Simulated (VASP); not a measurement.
# Sb (P6_3/mmc) in VASP: further runs, part 2 of 2

VASP 6.6.1. Earlier steps stand in the parts before.

## 5. Electric field gradients, LDA (equal xx and yy strain of +2 %)

INCAR

```
SYSTEM = Sb
PREC = Accurate ; ENCUT = 400
EDIFF = 1E-8 ; ISMEAR = -1
SIGMA = 0.03 ; LREAL = .False.
LASPH = .True. ; NELM = 120
ALGO = Normal ; ISIF = 2
LWAVE = .False. ; LCHARG = .False.
GGA = CA ; LEFG = .True.
NBANDS = 12 ; GGA_COMPAT = .False.
```

KPOINTS

```
regular mesh
0
Gamma
  12 12 7
  0 0 0
```

POSCAR

```
Sb
1.0
    3.4363801831      0.0000000000      0.0000000000
   -1.7181900916      2.9759925356      0.0000000000
    0.0000000000      0.0000000000      5.3300000000
Sb
2
Direct
    0.3333333333      0.6666666667      0.2500000000
    0.6666666667      0.3333333333      0.7500000000
```

Potentials or basis: VASP PAW LDA potentials, release 64 (Sb).

The run is started by

```console
> cat potpaw_LDA.64/Sb/POTCAR > POTCAR
> mpirun -np 1 vasp_std > vasp.out
```

OUTCAR:

```text
SYSTEM = Sb
   PREC = Accurate
   ENCUT = 400
   EDIFF = 1E-8
   ISMEAR = -1
   LREAL = .False.
   LASPH = .True.
   NELM = 120
   ISIF = 2
   GGA = CA

 ion  position               nearest neighbor table
   1  0.333  0.667  0.250-   2 3.32   2 3.32   2 3.32   2 3.32   2 3.32   2 3.32
   2  0.667  0.333  0.750-   1 3.32   1 3.32   1 3.32   1 3.32   1 3.32   1 3.32

  LATTYP: Found a hexagonal cell.
 ALAT       =     3.4363801831
 C/A-ratio  =     1.5510507325

  Lattice vectors:

 A1 = (   3.4363801831,   0.0000000000,   0.0000000000)
 A2 = (  -1.7181900916,   2.9759925356,   0.0000000000)
 A3 = (   0.0000000000,   0.0000000000,   5.3300000000)

Analysis of symmetry for initial positions (statically):
=====================================================================
 Subroutine PRICEL returns:
 Original cell was already a primitive cell.

 Routine SETGRP: Setting up the symmetry group for a
 hexagonal supercell.
[... 551 lines left out ...]
  volume of cell :       54.51
      direct lattice vectors                 reciprocal lattice vectors
     3.436380183  0.000000000  0.000000000     0.291003890  0.168011174  0.000000000
    -1.718190092  2.975992536  0.000000000     0.000000000  0.336022348  0.000000000
     0.000000000  0.000000000  5.330000000     0.000000000  0.000000000  0.187617261

 POSITION                                       TOTAL-FORCE (eV/Angst)
 -----------------------------------------------------------------------------------
     -0.00000      1.98400      1.33250         0.000000      0.000000      0.000000
      1.71819      0.99200      3.99750        -0.000000     -0.000000      0.000000
 -----------------------------------------------------------------------------------
    total drift:                               -0.000000      0.000000      0.000000

  FREE ENERGIE OF THE ION-ELECTRON SYSTEM (eV)
  ---------------------------------------------------
  free  energy   TOTEN  =        -9.1187568352 eV

  energy  without entropy=       -9.1160063018  energy(sigma->0) =       -9.11738157

 Electric field gradients (V/A^2)
---------------------------------------------------------------------
 ion       V_xx      V_yy      V_zz      V_xy      V_xz      V_yz
---------------------------------------------------------------------
   1      -9.796    -9.796    19.592     0.000     0.000    -0.000
   2      -9.796    -9.796    19.592     0.000    -0.000     0.000
---------------------------------------------------------------------

 Electric field gradients after diagonalization (V/A^2)
 (convention: |V_zz| > |V_xx| > |V_yy|)
----------------------------------------------------------------------
 ion       V_xx      V_yy      V_zz     asymmetry (V_yy - V_xx)/ V_zz
----------------------------------------------------------------------
   1      -9.796    -9.796    19.592       0.000
   2      -9.796    -9.796    19.592       0.000
----------------------------------------------------------------------

           NMR quadrupolar parameters

 Cq : quadrupolar parameter    Cq=e*Q*V_zz/h
 eta: asymmetry parameters     (V_yy - V_xx)/ V_zz
 Q  : nuclear electric quadrupole moment in mb (millibarn)
----------------------------------------------------------------------
 ion       Cq(MHz)       eta       Q (mb)
----------------------------------------------------------------------
   1       0.047       0.000       1.000
   2       0.047       0.000       1.000
----------------------------------------------------------------------
```

stdout:

```text
POSCAR found type information on POSCAR Sb
 POSCAR found :  1 types and       2 ions
 scaLAPACK will be used
 LDA part: xc-table for (Slater(with rela. corr.)+CA(PZ))
 , standard interpolation
 POSCAR, INCAR and KPOINTS ok, starting setup
 FFT: planning ... GRIDC
 FFT: planning ... GRID_SOFT
 FFT: planning ... GRID
 WAVECAR not read
 entering main loop
ion   1

ion   2
```

Wall time 17 s (1 thread of Intel Xeon 8481C, shared host); peak memory 0.15 GiB.

What came out:

- Free energy: -9.1188 eV
- Pressure: -3.7 GPa
- Band gap on the k mesh: zero (bands 5 and 6 overlap by 6.31 eV)
- Largest electric field gradient by atom: Sb +19.6 V/Å²

Electric field gradients, principal values (V/Å²):
| atom | least | middle | greatest (by size) |
| --- | --- | --- | --- |
| 1 Sb | -9.796 | -9.796 | 19.592 |
| 2 Sb | -9.796 | -9.796 | 19.592 |

Caveat: the cell differs from its parent crystal (equal xx and yy strain of +2 %); the cell stands under tension; without QUAD_EFG the Cq values of the log hold for a quadrupole moment of 1 mb, not for the nuclei; spin-orbit coupling is left out, which moves the levels of the heavy elements.

## 6. Electric field gradients, LDA (zz strain of +1 %)

INCAR

```
SYSTEM = Sb
  PREC = Accurate
  ENCUT = 400
  EDIFF = 1E-8
  ISMEAR = -1
  SIGMA = 0.03
  LREAL = .False.
  LASPH = .True.
  NELM = 120
  ALGO = Normal
  ISIF = 2
  LWAVE = .False.
  LCHARG = .False.
  GGA = CA
  LEFG = .True.
  NBANDS = 12
  GGA_COMPAT = .False.
```

KPOINTS

```
Automatic mesh
0
Gamma
  12 12 7
  0 0 0
```

POSCAR

```
Sb
1.0
    3.3690001795      0.0000000000      0.0000000000
   -1.6845000898      2.9176397408      0.0000000000
    0.0000000000      0.0000000000      5.3833000000
Sb
2
Direct
    0.3333333333      0.6666666667      0.2500000000
    0.6666666667      0.3333333333      0.7500000000
```

Potentials or basis: VASP PAW LDA potentials, release 64 (Sb).

The run is started by

```console
> cat potpaw_LDA.64/Sb/POTCAR > POTCAR
> mpirun -np 1 vasp_std > vasp.out
```

OUTCAR:

```text
SYSTEM = Sb
   PREC = Accurate
   ENCUT = 400
   EDIFF = 1E-8
   ISMEAR = -1
   LREAL = .False.
   LASPH = .True.
   NELM = 120
   ISIF = 2
   GGA = CA

 ion  position               nearest neighbor table
   1  0.333  0.667  0.250-   2 3.32   2 3.32   2 3.32   2 3.32   2 3.32   2 3.32
   2  0.667  0.333  0.750-   1 3.32   1 3.32   1 3.32   1 3.32   1 3.32   1 3.32

  LATTYP: Found a hexagonal cell.
 ALAT       =     3.3690001795
 C/A-ratio  =     1.5978924646

  Lattice vectors:

 A1 = (   3.3690001795,   0.0000000000,   0.0000000000)
 A2 = (  -1.6845000898,   2.9176397408,   0.0000000000)
 A3 = (   0.0000000000,   0.0000000000,   5.3833000000)

Analysis of symmetry for initial positions (statically):
=====================================================================
 Subroutine PRICEL returns:
 Original cell was already a primitive cell.

 Routine SETGRP: Setting up the symmetry group for a
 hexagonal supercell.

 Subroutine GETGRP returns: Found 24 space group operations
 (whereof 12 operations were pure point group operations)
 out of a pool of 24 trial point group operations.

The static configuration has the point symmetry D_3d.
 The point group associated with its full space group is D_6h.

Analysis of symmetry for dynamics (positions and initial velocities):
=====================================================================
 Subroutine PRICEL returns:
 Original cell was already a primitive cell.

 Routine SETGRP: Setting up the symmetry group for a
 hexagonal supercell.

 Subroutine GETGRP returns: Found 24 space group operations
 (whereof 12 operations were pure point group operations)
 out of a pool of 24 trial point group operations.

The dynamic configuration has the point symmetry D_3d.
 The point group associated with its full space group is D_6h.

 Subroutine INISYM returns: Found 24 space group operations
 (whereof 12 operations are pure point group operations),
 and found     1 'primitive' translations

----------------------------------------------------------------------------------------

                                     Primitive cell

  volume of cell :      52.9153

  direct lattice vectors                    reciprocal lattice vectors
     3.369000179  0.000000000  0.000000000     0.296823968  0.171371398  0.000000000
    -1.684500090  2.917639741  0.000000000     0.000000000  0.342742795  0.000000000
     0.000000000  0.000000000  5.383300000     0.000000000  0.000000000  0.185759664

  length of vectors
     3.369000179  3.369000180  5.383300000     0.342742795  0.342742795  0.185759664

  position of ions in fractional coordinates (direct lattice)
     0.333333333  0.666666667  0.250000000
     0.666666667  0.333333333  0.750000000

  ion indices of the primitive-cell ions
   primitive index   ion index
                 1           1
                 2           2

----------------------------------------------------------------------------------------

 KPOINTS: Automatic mesh
[... 85 lines left out ...]
   IALGO  =     38    algorithm
   IMIX   =      4    mixing-type and parameters
     AMIX     =   0.40;   BMIX     =  1.00
     AMIX_MAG =   1.60;   BMIX_MAG =  1.00
  volume/ion in A,a.u.               =      26.46       178.55
  Fermi-wavevector in a.u.,A,eV,Ry     =   0.939466  1.775333 12.008453  0.882596
  Thomas-Fermi vector in A             =   2.066781
   LORBIT       =      0    0 simple, 1 ext, 2 COOP (PROOUT), +10 PAW based schemes
   GGA     = CA    functional components
   LHFCALC =     F    Hartree Fock is set to
   AEXX    =    0.0000 exact exchange contribution
   IVDW    =     0    specifies the selected vdW correction
   LEPSILON=     F    determine dielectric tensor
   LRPA    =     F    only Hartree local field effects (RPA)
 non-spin polarized calculation
  energy-cutoff  :      400.00
  volume of cell :       52.92
 maximum number of plane-waves:       996
 NGX is ok and might be reduce to    24

 number of electron      10.0000001 magnetization

 Free energy of the ion-electron system (eV)
  ---------------------------------------------------
  ext. energy  EPLUGINS =         0.00000000
  ---------------------------------------------------
  free energy    TOTEN  =        -9.13895856 eV

  energy without entropy =       -9.13502743  energy(sigma->0) =       -9.13699300

 E-fermi :   8.6619     XC(G=0): -10.4465

 val. band max:        8.6445416828   @ k =   0.4167   0.0833   0.4286
 cond. band min:       8.6683351608   @ k =   0.2500  -0.0000   0.4286
 fundamental gap:      0.0237934780
 Fermi energy:         8.6618982389

 k-point     1 :       0.0000    0.0000    0.0000
  band No.  band energies     occupation
      1      -4.4405      2.00000
      2      -0.4063      2.00000
      3       2.7721      2.00000
      4      11.9855      0.00000
      5      11.9855      0.00000
      6      13.7076      0.00000
      7      13.7076      0.00000
      8      14.3901      0.00000
      9      16.1116      0.00000
     10      17.4983      0.00000
     11      18.3776      0.00000
     12      18.3776      0.00000
[... 331 lines left out ...]
 k-point    24 :       0.3333   -0.0000    0.1429
  band No.  band energies     occupation
      1      -2.4397      2.00000
      2       0.5757      2.00000
      3       4.5071      2.00000
      4       5.8398      2.00000
      5       7.6087      2.00000
      6       9.4446      0.00000
      7      11.1458      0.00000
      8      12.4486      0.00000
      9      13.6723      0.00000
     10      15.8220      0.00000
     11      17.4380      0.00000
     12      18.3310      0.00000

 [... further k-points ...]

------------------------ aborting loop because EDIFF is reached ----------------------------------------

  FORCE on cell =-STRESS in cart. coord.  units (eV):
  Direction    XX          YY          ZZ          XY          YZ          ZX
  --------------------------------------------------------------------------------------
  -------------------------------------------------------------------------------------
  Total       -0.4680696     -0.4680696     -0.9595455      0.0000000      0.0000000      0.0000000
  in kB      -14.1722805    -14.1722805    -29.0532603      0.0000000      0.0000000      0.0000000
  external PRESSURE =     -19.1326071 kB  Pullay stress =       0.0000000 kB

 VOLUME and BASIS-vectors are now :
 -----------------------------------------------------------------------------
  energy-cutoff  :      400.00
  volume of cell :       52.92
      direct lattice vectors                 reciprocal lattice vectors
     3.369000179  0.000000000  0.000000000     0.296823968  0.171371398  0.000000000
    -1.684500090  2.917639741  0.000000000     0.000000000  0.342742795  0.000000000
     0.000000000  0.000000000  5.383300000     0.000000000  0.000000000  0.185759664

 POSITION                                       TOTAL-FORCE (eV/Angst)
 -----------------------------------------------------------------------------------
     -0.00000      1.94509      1.34583        -0.000000      0.000000      0.000000
      1.68450      0.97255      4.03748         0.000000      0.000000      0.000000
 -----------------------------------------------------------------------------------
    total drift:                                0.000000     -0.000000      0.000000

  FREE ENERGIE OF THE ION-ELECTRON SYSTEM (eV)
  ---------------------------------------------------
  free  energy   TOTEN  =        -9.1389585633 eV

  energy  without entropy=       -9.1350274347  energy(sigma->0) =       -9.13699300

 Electric field gradients (V/A^2)
---------------------------------------------------------------------
 ion       V_xx      V_yy      V_zz      V_xy      V_xz      V_yz
---------------------------------------------------------------------
   1     -13.095   -13.095    26.189     0.000     0.000    -0.000
   2     -13.095   -13.095    26.189     0.000    -0.000     0.000
---------------------------------------------------------------------

 Electric field gradients after diagonalization (V/A^2)
 (convention: |V_zz| > |V_xx| > |V_yy|)
----------------------------------------------------------------------
 ion       V_xx      V_yy      V_zz     asymmetry (V_yy - V_xx)/ V_zz
----------------------------------------------------------------------
   1     -13.095   -13.095    26.189       0.000
   2     -13.095   -13.095    26.189       0.000
----------------------------------------------------------------------

           NMR quadrupolar parameters

 Cq : quadrupolar parameter    Cq=e*Q*V_zz/h
 eta: asymmetry parameters     (V_yy - V_xx)/ V_zz
 Q  : nuclear electric quadrupole moment in mb (millibarn)
----------------------------------------------------------------------
 ion       Cq(MHz)       eta       Q (mb)
----------------------------------------------------------------------
   1       0.063       0.000       1.000
   2       0.063       0.000       1.000
----------------------------------------------------------------------
```

stdout:

```text
POSCAR found type information on POSCAR Sb
 POSCAR found :  1 types and       2 ions
 scaLAPACK will be used
 LDA part: xc-table for (Slater(with rela. corr.)+CA(PZ))
 , standard interpolation
 POSCAR, INCAR and KPOINTS ok, starting setup
 FFT: planning ... GRIDC
 FFT: planning ... GRID_SOFT
 FFT: planning ... GRID
 WAVECAR not read
 entering main loop
ion   1

ion   2
```

Wall time 21 s (1 thread of Intel Xeon 8481C, shared host); peak memory 0.15 GiB.

What came out:

| Quantity | Value |
| --- | --- |
| Free energy | -9.1390 eV |
| Pressure | -1.9 GPa |
| Band gap on the k mesh | zero (bands 5 and 6 overlap by 6.89 eV) |
| Largest electric field gradient by atom | Sb +26.2 V/Å² |

Electric field gradients, principal values (V/Å²):
```
atom    least   middle  greatest (by size)
1 Sb  -13.095  -13.095              26.189
2 Sb  -13.095  -13.095              26.189
```

Caveat: the cell differs from its parent crystal (zz strain of +1 %); without QUAD_EFG the Cq values of the log hold for a quadrupole moment of 1 mb, not for the nuclei; spin-orbit coupling is left out, which moves the levels of the heavy elements.

## 7. Summary

```csv
cell,gap on the mesh (eV),pressure (GPa)
"a = 3.403, b = 3.403, c = 5.330 Å, angles 90.0, 90.0, 120.0°, 2 atoms",none,-2.6
"a = 3.369, b = 3.369, c = 5.223 Å, angles 90.0, 90.0, 120.0°, 2 atoms",none,0.2
"a = 3.369, b = 3.369, c = 5.277 Å, angles 90.0, 90.0, 120.0°, 2 atoms",none,-0.6
"a = 3.436, b = 3.436, c = 5.330 Å, angles 90.0, 90.0, 120.0°, 2 atoms",none,-3.7
"a = 3.369, b = 3.369, c = 5.383 Å, angles 90.0, 90.0, 120.0°, 2 atoms",none,-1.9
```

Alike in all rows: task electric field gradients; level LDA; potentials or basis VASP PAW LDA potentials, release 64 (Sb); no spin polarisation; k mesh 12 × 12 × 7; cutoff (eV) 400; smearing fermi-dirac 0.03 eV.

Caveats: spin-orbit coupling is left out, which moves the levels of the heavy elements; the cell stands under tension (at least some runs).

Absolute energies hang on the potentials; compare differences alone.

The gap in the log of VASP goes by the Fermi energy; the results here count the filled bands.